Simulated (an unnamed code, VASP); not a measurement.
**Two plane-wave programs on Os2C3**

```xyz
5
Lattice="3.2975 0.0000 0.0000 -1.6488 2.8558 0.0000 0.0000 0.0000 5.5147" Properties=species:S:1:pos:R:3 pbc="T T T"
Os    0.0000    1.9038    1.4444
Os    1.6488    0.9519    4.0703
C     0.0000    0.0000    0.0000
C     0.0000    1.9038    3.5076
C     1.6488    0.9519    2.0071
```

Alike in both runs: functional r2SCAN; k mesh 12 × 12 × 8; occupations gaussian, width 0.1 eV; no spin polarisation.

The unnamed code relaxed the structure, and its values are those at the end. VASP's run is a single point on that final structure, the one shown.

|  | VASP | unnamed code |
| --- | --- | --- |
| version | VASP 6.6.1 | unnamed code |
| potentials or method | VASP PAW PBE potentials, release 64 (Os_sv_GW, C) | scalar-relativistic, plane waves, PAW |
| plane-wave cutoff (eV) | 770 | 500 |
| valence electrons in the cell | 44 | 44 |

|  | VASP | unnamed code | unnamed code less VASP |
| --- | --- | --- | --- |
| gap on the k mesh at the Fermi level (eV) | none | none | - |
| pressure (GPa) | 0.0 | 0.0 | -0.04 |
| rms of the force components (eV/Å) | 0.009 | 0.001 | -0.0077 |

VASP's potentials were made for PBE, not for r2SCAN. A gap of «none» marks a metal or a gap that the smearing closes. The functional is the same, so the differences come from potentials, cutoffs and numerics.

Spin-orbit coupling is off throughout.

Run times:

|  | unnamed code | VASP |
| --- | --- | --- |
| wall time | 140 s | not given |
| run on | 1 thread | 1 core |
| processor | Arm Neoverse V2 | Intel Xeon 6975P-C (Granite Rapids) |
| launch command | `dft run input.yaml --threads 1 --pin off --max-ram 2560MiB --backend cpu --events-out ev --progress --plain --runs-dir out` | `mpirun -np 1 vasp_std > vasp.out` |

Each run was timed once on a host shared with other jobs, which can slow it. The unnamed code's time covers its whole relaxation, of 6 steps. The unnamed code was a development build. These times show the scale of the cost.
